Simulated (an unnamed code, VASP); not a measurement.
**Ca3TeRu2: VASP beside the unnamed code**

```
Ca Te Ru
1.0
     4.11637    0.00000    0.00000
     0.00000    4.11637    0.00000
     0.00000    0.00000    8.47868
Ca Te Ru
3 1 2
Direct
  0.50000 0.50000 0.77059
  0.50000 0.50000 0.22941
  0.00000 0.00000 0.50000
  0.50000 0.50000 0.50000
  0.00000 0.50000 0.61471
  0.50000 0.00000 0.38529
```

Alike in both runs: task relaxation of cell and atoms; functional PBE; k mesh 4 × 4 × 2; occupations gaussian, width 0.1 eV; no spin polarisation.

|  | VASP | unnamed code |
| --- | --- | --- |
| version | VASP 6.6.1 | unnamed code |
| potentials or method | VASP PAW PBE potentials, release 64 (Ca_sv, Te, Ru_pv), cutoff 600 eV | scalar-relativistic, plane waves, PAW |
| valence electrons in the cell | 64 | 78 |

```tsv
	VASP	unnamed code	unnamed code less VASP
gap on the k mesh at the Fermi level, each at its own relaxed structure (eV)	none	none	-
relaxed volume (Å³/atom)	35.36	35.09	-0.270
relaxed length of the cell vector where the two differ most in proportion (Å)	4.518	4.499	-0.0188
```

A gap of «none» marks a metal or a gap that the smearing closes. VASP's potentials hold 64 valence electrons a cell and the unnamed code's 78, so a difference there can come from the potentials and not from the codes.

The k mesh is coarse, so the values compare programs but aren't converged. Spin-orbit coupling is off throughout. Noted on VASP's run: the volume moved by over 15 %.

Cost of the runs:

|  | VASP | unnamed code |
| --- | --- | --- |
| wall time | not given | 78 s |
| run on | 1 core | 1 thread |
| processor | Intel Xeon 6975P-C (Granite Rapids) | Arm Neoverse V2 |
| launch command | `mpirun -np 1 vasp_std > vasp.out` | `dft run input.yaml --threads 1 --pin off --max-ram 2560MiB --backend cpu --events-out ev --progress --plain --runs-dir out` |

Each run was timed once on a shared host, so it is rough. The unnamed code's time covers its whole relaxation, of 10 steps. The unnamed code was a development build.
